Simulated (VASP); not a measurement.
**Sm3O: single point with PBE**

Crystal: Sm3O.

```
Sm O
1.0
    -2.76629    2.76629    3.29434
     2.76629   -2.76629    3.29434
     2.76629    2.76629   -3.29434
Sm O
3 1
Direct
  0.50000 0.00000 0.50000
  0.00000 0.50000 0.50000
  0.00000 0.00000 0.00000
  0.50000 0.50000 0.00000
```

The cell was built from a structure type or drawn by symmetry, and may not be a known phase.

| Item | Value |
| --- | --- |
| Program | VASP 6.6.1 |
| Task | single point |
| Functional | PBE |
| Potentials or basis | VASP PAW PBE potentials, release 64 (Sm_3, O), 4f in core |
| Cutoff | 600 eV |
| k mesh | 4 × 4 × 4 |
| Occupations | gaussian, width 0.1 eV |
| Spin | no spin polarisation |
| Dipole correction | no |
| Mended | yes |
| Further INCAR settings | ALGO = Normal; EDIFF = 1e-06; NBANDS = 28 |

```json
{
 "Pressure": "-0.7 GPa",
 "Band gap on the k mesh": "zero (an odd number of electrons rules out a gap without spin polarisation)"
}
```

Stress tensor (GPa, compression positive):
```
 0.00  0.00  0.00
 0.00  0.00  0.00
 0.00  0.00 -2.20
```

Levels at points of the mesh, in eV from the Fermi level:
```csv
k point,band 17,band 18,band 19,band 20,band 21,band 22,band 23,band 24
"(0.00, 0.00, 0.00)",-2.18,-2.18,-2.16,-2.16,-1.21,-0.88,2.56,4.24
"(0.50, 0.00, 0.00)",-1.14,-0.71,-0.13,0.09,0.41,0.89,2.07,2.39
"(0.50, 0.50, 0.00)",-0.92,0.17,0.35,0.45,1.50,1.55,2.21,2.25
"(0.50, 0.50, 0.50)",-1.69,-1.13,-1.05,-0.42,-0.30,-0.30,2.07,2.77
```

It took 34 s on 1 thread of Intel(R) Xeon(R) Platinum 8488C (Sapphire Rapids) (shared host), peak memory 0.27 GiB.

Caveat: the k points lie up to 0.37 Å⁻¹ apart, too coarse for converged energies and pressures of a metal; spin-orbit coupling is left out, which moves the levels of the heavy elements; the 4f electrons are frozen in the core, so they carry no moment and show no levels; an odd number of electrons without spin polarisation forces a metal; a magnetic or distorted state may lie lower; the run has no spin polarisation. With open d or f shells a metallic result of PBE can be an artefact of self-interaction; +U or a hybrid may open a gap.
